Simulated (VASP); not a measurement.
# GaN (F-43m) in VASP: relaxation of cell and atoms with PBE+D3(BJ)

Aim: the relaxation of cell and atoms of GaN with PBE+D3(BJ).

Program: VASP 6.6.1. These are calculated values, not measurements. Logs are shortened: lines on timing, memory, paths and dates and some standing lists are left out, and cuts for length are marked.

### 1 The cell of the first run

The structure is cubic, space group F-43m (No. 216). Conventional cell: a = 4.500 Å, b = 4.500 Å, c = 4.500 Å, α = 90.00°, β = 90.00°, γ = 90.00°. Ga (site symmetry -43m) has 4 N at 1.95 Å within 2.6 Å. Within 2.6 Å of N (site symmetry -43m) lie 4 Ga at 1.95 Å.

### 2 Relaxation of cell and atoms, PBE+D3(BJ)

INCAR reads:

```
PREC     = Accurate       # precision mode
ENCUT    = 600            # plane-wave cutoff, eV
EDIFF    = 1E-7           # SCF threshold, eV
ISMEAR   = 0              # smearing method
SIGMA    = 0.02           # smearing width, eV
LREAL    = False          # projectors in reciprocal space
LASPH    = True           # aspherical terms in the spheres
NELM     = 120            # most SCF steps
ALGO     = Normal         # electronic algorithm
ISIF     = 3              # what is computed and relaxed
LWAVE    = False          # write WAVECAR
LCHARG   = False          # write CHGCAR
GGA      = PE             # functional
IVDW     = 12             # dispersion correction
IBRION   = 2              # ionic algorithm
NSW      = 100            # ionic steps
EDIFFG   = -0.002         # ionic threshold
GGA_COMPAT= False        
NELMIN   = 4
```

KPOINTS reads:

```
Automatic mesh
0
Gamma
  10 10 10
```

POSCAR reads:

```
GaN
1.0
    0.0000000000      2.2500000000      2.2500000000
    2.2500000000      0.0000000000      2.2500000000
    2.2500000000      2.2500000000      0.0000000000
Ga N
1 1
Direct
    0.0000000000      0.0000000000      0.0000000000
    0.2500000000      0.2500000000      0.2500000000
```

Potentials or basis: VASP PAW PBE potentials, release 64 (Ga_d, N).

On the command line:

```console
$ cat potpaw_PBE.64/Ga_d/POTCAR potpaw_PBE.64/N/POTCAR > POTCAR
$ mpirun -np 1 vasp_std > vasp.out
```

OUTCAR:

```text
PREC = Accurate
   ENCUT = 600
   EDIFF = 1E-7
   ISMEAR = 0
   LREAL = False
   LASPH = True
   NELM = 120
   ISIF = 3
   GGA = PE
   IVDW = 12
   IBRION = 2
   NSW = 100
   EDIFFG = -0.002
   NELMIN = 4
 IVDW          = 12

 ion  position               nearest neighbor table
   1  0.000  0.000  0.000-   2 1.95   2 1.95   2 1.95   2 1.95
   2  0.250  0.250  0.250-   1 1.95   1 1.95   1 1.95   1 1.95

  LATTYP: Found a face centered cubic cell.
 ALAT       =     4.5000000000

  Lattice vectors:

 A1 = (   0.0000000000,   2.2500000000,   2.2500000000)
 A2 = (   2.2500000000,   0.0000000000,   2.2500000000)
 A3 = (   2.2500000000,   2.2500000000,   0.0000000000)

Analysis of symmetry for initial positions (statically):
=====================================================================
 Subroutine PRICEL returns:
 Original cell was already a primitive cell.

 Routine SETGRP: Setting up the symmetry group for a
 face centered cubic supercell.

 Subroutine GETGRP returns: Found 24 space group operations
 (whereof 24 operations were pure point group operations)
 out of a pool of 48 trial point group operations.

The static configuration has the point symmetry T_d .

Analysis of symmetry for dynamics (positions and initial velocities):
=====================================================================
 Subroutine PRICEL returns:
 Original cell was already a primitive cell.

 Routine SETGRP: Setting up the symmetry group for a
 face centered cubic supercell.

 Subroutine GETGRP returns: Found 24 space group operations
 (whereof 24 operations were pure point group operations)
 out of a pool of 48 trial point group operations.

The dynamic configuration has the point symmetry T_d .

 Subroutine INISYM returns: Found 24 space group operations
 (whereof 24 operations are pure point group operations),
 and found     1 'primitive' translations

----------------------------------------------------------------------------------------

                                     Primitive cell

  volume of cell :      22.7812

  direct lattice vectors                    reciprocal lattice vectors
     0.000000000  2.250000000  2.250000000    -0.222222222  0.222222222  0.222222222
     2.250000000  0.000000000  2.250000000     0.222222222 -0.222222222  0.222222222
     2.250000000  2.250000000  0.000000000     0.222222222  0.222222222 -0.222222222

  length of vectors
     3.181980515  3.181980515  3.181980515     0.384900179  0.384900179  0.384900179

  position of ions in fractional coordinates (direct lattice)
     0.000000000  0.000000000  0.000000000
[... 75 lines left out ...]
   LASPH  =      T    aspherical Exc in radial PAW
   ENCUT  =  600.0 eV  44.10 Ry    6.64 a.u.   6.36  6.36  6.36*2*pi/ulx,y,z
   NELM   =    120;   NELMIN=  4; NELMDL= -5     # of ELM steps
   EDIFF  = 0.1E-06   stopping-criterion for ELM
   LREAL  =      F    real-space projection
   EDIFFG = -.2E-02   stopping-criterion for IOM
   NSW    =    100    number of steps for IOM
   IBRION =      2    ionic relax: 0-MD 1-quasi-New 2-CG
   NFREE  =      1    steps in history (QN), initial steepest desc. (CG)
   ISIF   =      3    stress and relaxation
   ISYM   =      2    0-nonsym 1-usesym 2-fastsym
   POTIM  = 0.5000    time-step for ionic-motion
   TEBEG  =    0.0;   TEEND  =   0.0 temperature during run
   PSTRESS=    0.0 pullay stress
   NELECT =      18.0000    total number of electrons
   NUPDOWN=      -1.0000    fix difference up-down
   EMIN   =  10.00;   EMAX   =-10.00  energy-range for DOS
   EFERMI =   0.00;   METHOD = LEGACY
   ISMEAR =     0;   SIGMA  =   0.02  broadening in eV -4-tet -1-fermi 0-gaus
   EFERMI_NEDOS =   21; number of points for ismear=-14 and -15
   IALGO  =     38    algorithm
   IMIX   =      4    mixing-type and parameters
     AMIX     =   0.40;   BMIX     =  1.00
     AMIX_MAG =   1.60;   BMIX_MAG =  1.00
  volume/ion in A,a.u.               =      11.39        76.87
  Fermi-wavevector in a.u.,A,eV,Ry     =   1.513468  2.860039 31.165293  2.290584
  Thomas-Fermi vector in A             =   2.623255
   LORBIT       =      0    0 simple, 1 ext, 2 COOP (PROOUT), +10 PAW based schemes
   GGA     = PE    functional components
   LHFCALC =     F    Hartree Fock is set to
   AEXX    =    0.0000 exact exchange contribution
   IVDW    =    12    specifies the selected vdW correction
   LEPSILON=     F    determine dielectric tensor
   LRPA    =     F    only Hartree local field effects (RPA)
 conjugate gradient relaxation of ions
 non-spin polarized calculation
 Gauss-broadening in eV      SIGMA  =   0.02
  energy-cutoff  :      600.00
  volume of cell :       22.78
 maximum number of plane-waves:       778
 NGX is ok and might be reduce to    28

--------------------------------------- Ionic step        1  -------------------------------------------

 number of electron      18.0000005 magnetization

 Free energy of the ion-electron system (eV)
  ---------------------------------------------------
  ext. energy  EPLUGINS =         0.00000000
  ---------------------------------------------------
  free energy    TOTEN  =       -12.14092782 eV

  energy without entropy =      -12.14092782  energy(sigma->0) =      -12.14092782

------------------------ aborting loop because EDIFF is reached ----------------------------------------

 Edisp (eV)   -0.51067

 E8    (eV) :    -0.2072
[... 71 lines left out ...]
--------------------------------------- Ionic step        3  -------------------------------------------

 number of electron      18.0000005 magnetization

 Free energy of the ion-electron system (eV)
  ---------------------------------------------------
  ext. energy  EPLUGINS =         0.00000000
  ---------------------------------------------------
  free energy    TOTEN  =       -12.14867859 eV

  energy without entropy =      -12.14867859  energy(sigma->0) =      -12.14867859

 E-fermi :   5.3195     XC(G=0): -11.6305

 val. band max:        5.2073121231   @ k =   0.0000   0.0000   0.0000
 cond. band min:       6.8878207272   @ k =   0.0000   0.0000   0.0000
 fundamental gap:      1.6805086041
 Fermi energy:         5.3194651854

 k-point     1 :       0.0000    0.0000    0.0000
  band No.  band energies     occupation
      1     -10.6689      2.00000
      2      -8.2291      2.00000
      3      -8.2291      2.00000
      4      -8.2291      2.00000
      5      -7.9162      2.00000
      6      -7.9162      2.00000
      7       5.2073      2.00000
      8       5.2073      2.00000
      9       5.2073      2.00000
     10       6.8878      0.00000
     11      15.4666      0.00000
     12      15.4666      0.00000
     13      15.4666      0.00000
[... 354 lines left out ...]
  band No.  band energies     occupation
      1      -9.7190      2.00000
      2      -8.1007      2.00000
      3      -8.0095      2.00000
      4      -8.0091      2.00000
      5      -7.8569      2.00000
      6      -6.9856      2.00000
      7       0.2021      2.00000
      8       2.7572      2.00000
      9       3.0774      2.00000
     10       9.6565      0.00000
     11      12.3052      0.00000
     12      15.9853      0.00000
     13      18.0073      0.00000

 [... further k-points ...]

------------------------ aborting loop because EDIFF is reached ----------------------------------------

 Edisp (eV)   -0.50463

 E8    (eV) :    -0.2047
[... 25 lines left out ...]
  FREE ENERGIE OF THE ION-ELECTRON SYSTEM (eV)
  ---------------------------------------------------
  free  energy   TOTEN  =       -12.6533096302 eV

  energy  without entropy=      -12.6533096302  energy(sigma->0) =      -12.65330963

 reached required accuracy - stopping structural energy minimisation
```

OSZICAR:

```text
N       E                     dE             d eps       ncg     rms          rms(c)
DAV:   1     0.943377636924E+02    0.94338E+02   -0.10693E+04  1315   0.273E+03
DAV:   2    -0.591622621170E+01   -0.10025E+03   -0.94144E+02  1372   0.390E+02
DAV:   3    -0.140042888301E+02   -0.80881E+01   -0.80287E+01  1397   0.964E+01
[... 25 lines left out ...]
DAV:   3    -0.121490470016E+02    0.29408E-02   -0.34394E-03  1502   0.228E+00    0.836E-02
DAV:   4    -0.121486778559E+02    0.36915E-03   -0.46622E-04  1615   0.340E-01    0.544E-03
DAV:   5    -0.121486788093E+02   -0.95346E-06   -0.18429E-05  1415   0.549E-02    0.622E-03
DAV:   6    -0.121486785582E+02    0.25116E-06   -0.38955E-07  1372   0.798E-03    0.463E-03
DAV:   7    -0.121486785913E+02   -0.33096E-07   -0.23369E-07  1187   0.793E-03
   3 F= -.12653310E+02 E0= -.12653310E+02  d E =-.171282E-02
```

CONTCAR:

```text
GaN
   1.00000000000000
    -0.0000000000000000    2.2586243530635302    2.2586243530635302
     2.2586243530635302   -0.0000000000000000    2.2586243530635302
     2.2586243530635302    2.2586243530635302   -0.0000000000000000
  Ga              N
     1     1
Direct
     0.0000000000000000    0.0000000000000000    0.0000000000000000
     0.2500000000000000    0.2500000000000000    0.2500000000000000

  0.00000000E+00  0.00000000E+00  0.00000000E+00
  0.00000000E+00  0.00000000E+00  0.00000000E+00
```

It took 52 s on 1 thread of Intel Xeon 8481C, shared host; peak memory 0.18 GiB.

What came out:

- Free energy: -12.6533 eV
- Relaxed volume: 11.52 Å³/atom
- Relaxed cell: a = 3.194 Å, b = 3.194 Å, c = 3.194 Å, α = 60.00°, β = 60.00°, γ = 60.00°
- Space group after relaxing (to 0.1 Å): F-43m (No. 216)
- Energy gained by relaxing: 0.9 meV/atom
- Ionic steps: 3
- Pressure after relaxing: 0.0 GPa
- Band gap on the k mesh: 1.68 eV
- Dispersion energy per atom: -0.252 eV

The path:
| step | energy change (eV) | largest force (eV/Å) | pressure (GPa) | volume (Å³) |
| --- | --- | --- | --- | --- |
| 1 | 0.0000 | 0.0000 | 2.11 | 22.78 |
| 2 | -0.0004 | 0.0000 | -1.76 | 23.28 |
| 3 | -0.0017 | 0.0000 | 0.00 | 23.04 |

Final structure:
```cif
data_structure
_symmetry_space_group_name_H-M 'P 1'
_symmetry_Int_Tables_number 1
_cell_length_a 3.1942
_cell_length_b 3.1942
_cell_length_c 3.1942
_cell_angle_alpha 60.000
_cell_angle_beta 60.000
_cell_angle_gamma 60.000
_cell_volume 23.04
loop_
_atom_site_label
_atom_site_type_symbol
_atom_site_fract_x
_atom_site_fract_y
_atom_site_fract_z
_atom_site_occupancy
Ga1 Ga 0.00000 0.00000 0.00000 1
N1 N 0.25000 0.25000 0.25000 1
```

Levels at points of the mesh, in eV from the valence-band top:
| k point | band 5 | band 6 | band 7 | band 8 | band 9 | band 10 | band 11 | band 12 | band 13 |
| --- | --- | --- | --- | --- | --- | --- | --- | --- | --- |
| (0.00, 0.00, 0.00) | -13.12 | -13.12 | 0.00 | 0.00 | 0.00 | 1.68 | 10.26 | 10.26 | 10.26 |
| (0.50, 0.00, 0.00) | -13.08 | -11.88 | -6.99 | -0.96 | -0.96 | 4.59 | 8.69 | 10.33 | 10.33 |
| (0.50, 0.50, 0.00) | -13.05 | -11.45 | -6.09 | -2.68 | -2.68 | 3.35 | 6.62 | 11.66 | 13.89 |
